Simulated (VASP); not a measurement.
# SiO2 (P1) in VASP: further runs, part 2 of 2

VASP 6.6.1.

## 3. Single point, PBEsol

Contents of INCAR:

```
PREC     = Accurate       # precision mode
ENCUT    = 600            # plane-wave cutoff, eV
EDIFF    = 1E-6           # SCF threshold, eV
ISMEAR   = 0              # smearing method
SIGMA    = 0.05           # smearing width, eV
LREAL    = False          # projectors in reciprocal space
LASPH    = True           # aspherical terms in the spheres
NELM     = 120            # most SCF steps
ALGO     = Normal         # electronic algorithm
ISIF     = 2              # what is computed and relaxed
LWAVE    = False          # write WAVECAR
LCHARG   = False          # write CHGCAR
GGA      = PS             # functional
NBANDS   = 34             # bands
GGA_COMPAT= False
```

Contents of KPOINTS:

```
Automatic mesh
0
Gamma
  6 6 4
  0.5 0.5 0.5
```

Contents of POSCAR:

```
SiO2
1.0
    4.3870766855     -2.4085433490      0.1728952687
    4.3541045186      2.3514346064      0.2864729037
    0.2916426994      0.1248952758      5.1213992733
Si O
3 6
Direct
    0.4383389382      0.0502756172      0.1989721144
    0.5316592086      0.4379039162      0.5556366903
    1.0034597380      0.5857362047      0.8235053267
    0.1974186573      0.6799057743      0.7067885565
    0.8844561974      0.4252733554      0.6281302196
    0.6280537212      0.1066076804      0.3292238640
    0.1665017691      0.2291770122      0.0839177550
    0.3910764615      0.7042201582      0.2966984255
    0.7580853088      0.7818502815      0.8771270480
```

Potentials or basis: VASP PAW PBE potentials, release 64 (Si, O).

On the command line:

```sh
> cat potpaw_PBE.64/Si/POTCAR potpaw_PBE.64/O/POTCAR > POTCAR
> mpirun -np 1 vasp_std > vasp.out
```

OUTCAR:

```text
PREC = Accurate
   ENCUT = 600
   EDIFF = 1E-6
   ISMEAR = 0
   LREAL = False
   LASPH = True
   NELM = 120
   ISIF = 2
   GGA = PS

 ion  position               nearest neighbor table
   1  0.438  0.050  0.199-   7 1.29   6 1.36   8 1.86   9 2.21   3 2.93   2 3.03
   2  0.532  0.438  0.556-   4 1.64   8 1.65   5 1.80   6 1.95   3 2.65   1 3.03
   3  0.003  0.586  0.824-   9 1.12   4 1.36   5 1.67   7 1.90   2 2.65   1 2.93
   4  0.197  0.680  0.707-   3 1.36   2 1.64
   5  0.884  0.425  0.628-   3 1.67   2 1.80
   6  0.628  0.107  0.329-   1 1.36   2 1.95
   7  0.167  0.229  0.084-   1 1.29   3 1.90
   8  0.391  0.704  0.297-   2 1.65   1 1.86
   9  0.758  0.782  0.877-   3 1.12   1 2.21

 -----------------------------------------------------------------------------
|                                                                             |
|           W    W    AA    RRRRR   N    N  II  N    N   GGGG   !!!           |
|           W    W   A  A   R    R  NN   N  II  NN   N  G    G  !!!           |
|           W    W  A    A  R    R  N N  N  II  N N  N  G       !!!           |
|           W WW W  AAAAAA  RRRRR   N  N N  II  N  N N  G  GGG   !            |
[... 223 lines left out ...]
      4     -16.1804      2.00000
      5     -14.6376      2.00000
      6     -14.0645      2.00000
[... 877 lines left out ...]
     33      13.0450      0.00000
     34      13.6650      0.00000

 [... further k-points ...]

------------------------ aborting loop because EDIFF is reached ----------------------------------------

  FORCE on cell =-STRESS in cart. coord.  units (eV):
  Direction    XX          YY          ZZ          XY          YZ          ZX
  --------------------------------------------------------------------------------------
  -------------------------------------------------------------------------------------
  Total       28.7332379     91.2820109     22.9912195    -32.7598661      8.4702402      0.3800323
  in kB      433.6547322   1377.6684714    346.9936511   -494.4263851    127.8366106      5.7356158
  external PRESSURE =     719.4389516 kB  Pullay stress =       0.0000000 kB

 VOLUME and BASIS-vectors are now :
 -----------------------------------------------------------------------------
  energy-cutoff  :      600.00
  volume of cell :      106.16
      direct lattice vectors                 reciprocal lattice vectors
     4.387076686 -2.408543349  0.172895269     0.113104075 -0.209269629 -0.001337367
     4.354104519  2.351434606  0.286472904     0.116399644  0.211172344 -0.011778331
     0.291642699  0.124895276  5.121399273    -0.010329307 -0.004747419  0.195963123

 POSITION                                       TOTAL-FORCE (eV/Angst)
 -----------------------------------------------------------------------------------
      2.19996     -0.91269      1.10920        -9.443535    -20.409184      2.182001
      4.40116     -0.18143      3.06301         5.666061     -1.919767     -4.567051
      2.80570      1.47184      4.38590        -6.978561    -58.222906     -9.461148
      4.03260      1.21154      3.84865        14.405705     -7.077242     -4.908007
      5.91505     -1.05180      3.49165        -5.072737     -1.163160     -2.889336
      3.31552     -1.22090      1.82521        14.292061     -2.405095     11.617595
      1.75279      0.14835      0.52422        -5.674983     23.110998    -13.965887
      4.86846      0.75106      1.78887         3.191439     -0.374944     -0.778690
      6.98584      0.12214      4.84717       -10.385450     68.461299     22.770522
 -----------------------------------------------------------------------------------
    total drift:                               -0.000416      0.000989     -0.000535

  FREE ENERGIE OF THE ION-ELECTRON SYSTEM (eV)
  ---------------------------------------------------
  free  energy   TOTEN  =       -49.3409097883 eV

  energy  without entropy=      -49.3409097883  energy(sigma->0) =      -49.34090979
```

OSZICAR:

```text
N       E                     dE             d eps       ncg     rms          rms(c)
DAV:   1     0.322264049107E+03    0.32226E+03   -0.27758E+04  4896   0.148E+03
DAV:   2    -0.456671774863E+02   -0.36793E+03   -0.35170E+03  6240   0.323E+02
DAV:   3    -0.664485580696E+02   -0.20781E+02   -0.20652E+02  6164   0.809E+01
DAV:   4    -0.666589610462E+02   -0.21040E+00   -0.21021E+00  5872   0.910E+00
DAV:   5    -0.666614836249E+02   -0.25226E-02   -0.25213E-02  6190   0.974E-01    0.344E+01
DAV:   6    -0.500966889927E+02    0.16565E+02   -0.42600E+01  5564   0.410E+01    0.185E+01
DAV:   7    -0.494875809739E+02    0.60911E+00   -0.35490E+00  5896   0.127E+01    0.621E+00
DAV:   8    -0.493550160277E+02    0.13256E+00   -0.38919E-01  5764   0.443E+00    0.295E+00
DAV:   9    -0.493395680715E+02    0.15448E-01   -0.74453E-02  5920   0.189E+00    0.633E-01
DAV:  10    -0.493404682988E+02   -0.90023E-03   -0.10101E-02  5844   0.788E-01    0.321E-01
DAV:  11    -0.493407372666E+02   -0.26897E-03   -0.14399E-03  5918   0.284E-01    0.162E-01
DAV:  12    -0.493408494041E+02   -0.11214E-03   -0.53222E-04  5832   0.171E-01    0.685E-02
DAV:  13    -0.493408875703E+02   -0.38166E-04   -0.54507E-05  5808   0.580E-02    0.346E-02
DAV:  14    -0.493409078738E+02   -0.20304E-04   -0.26463E-05  5340   0.313E-02    0.698E-03
DAV:  15    -0.493409092717E+02   -0.13979E-05   -0.25986E-06  5336   0.146E-02    0.399E-03
DAV:  16    -0.493409097883E+02   -0.51659E-06   -0.13943E-06  3898   0.849E-03
   1 F= -.49340910E+02 E0= -.49340910E+02  d E =-.113873E-17
```

stdout:

```text
POSCAR found type information on POSCAR SiO
 POSCAR found :  2 types and       9 ions
 scaLAPACK will be used
 -----------------------------------------------------------------------------
|                                                                             |
|                                                                             |
[... 17 lines left out ...]
|     I HOPE YOU KNOW WHAT YOU ARE DOING!                                     |
|                                                                             |
 -----------------------------------------------------------------------------

 POSCAR, INCAR and KPOINTS ok, starting setup
 FFT: planning ... GRIDC
 FFT: planning ... GRID_SOFT
 FFT: planning ... GRID
 WAVECAR not read
 entering main loop
```

It took 5.1 min on 1 thread of Intel Xeon 6975P-C, shared host; peak memory 0.39 GiB.

What came out:

```
Free energy            : -49.3409 eV
Pressure               : 71.9 GPa
Largest force          : 72.892 eV/Å
Band gap on the k mesh : 2.05 eV, indirect (least direct gap 2.18 eV)
```

Forces on the atoms (eV/Å):
```
Si   -9.444 -20.409   2.182
Si    5.666  -1.920  -4.567
Si   -6.979 -58.223  -9.461
O    14.406  -7.077  -4.908
O    -5.073  -1.163  -2.889
O    14.292  -2.405  11.618
O    -5.675  23.111 -13.966
O     3.191  -0.375  -0.779
O   -10.385  68.461  22.771
```

Caveat: the PAW data sets were made with another functional, which shifts forces and pressure a little. A k mesh can miss the band edges.
